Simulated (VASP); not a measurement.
The system is Bi2Se3.

```xyz
5
Lattice="2.0298 1.1719 9.5592 -2.0298 1.1719 9.5592 0.0000 -2.3438 9.5592" Properties=species:S:1:pos:R:3 pbc="T T T"
Bi    0.0000    0.0000   11.4903
Bi    0.0000    0.0000   17.1873
Se    0.0000    0.0000    6.0457
Se    0.0000    0.0000   22.6320
Se    0.0000    0.0000    0.0000
```

This cell differs from its parent crystal: strain -2.0%.

Base run:

| Property | Result |
| --- | --- |
| Program | VASP 6.6.1 |
| Functional | PBE |
| Potentials or basis | VASP PAW PBE potentials, release 64 (Bi_d, Se) |
| Cutoff | 520 eV |
| k mesh | 8 × 8 × 8 |
| Occupations | fermi-dirac, width 0.02 eV |
| Spin | no spin polarisation |

Its results: band gap on the k mesh 0.22 eV; pressure 5.0 GPa; largest force 0.238 eV/Å.

Q: The run is repeated on the same cell with these changes: functional from PBE to r2SCAN; cutoff from 520 eV to 550 eV; occupations from fermi-dirac, width 0.02 eV to gaussian, width 0.01 eV. What comes out?

A: Band gap on the k mesh 0.50 eV; pressure 3.9 GPa; largest force 0.023 eV/Å.

Caveats: the cell stands under pressure; spin-orbit coupling is left out, which moves the levels of the heavy elements; the PAW data sets were made with another functional, which shifts forces and pressure a little (at least some runs).

A k mesh can miss the band edges.

Wall times with 5 atoms in the input: r2SCAN single point, 30 min on 8 MPI ranks of Intel Xeon Platinum 8375C (Ice Lake); PBE single point, 33 min on one MPI rank of Intel Xeon Platinum 8488C (Sapphire Rapids). Launch command of the longer: `mpirun -np 1 vasp_std > vasp.out`. This isn't a like-for-like benchmark. The hosts were shared with other jobs.
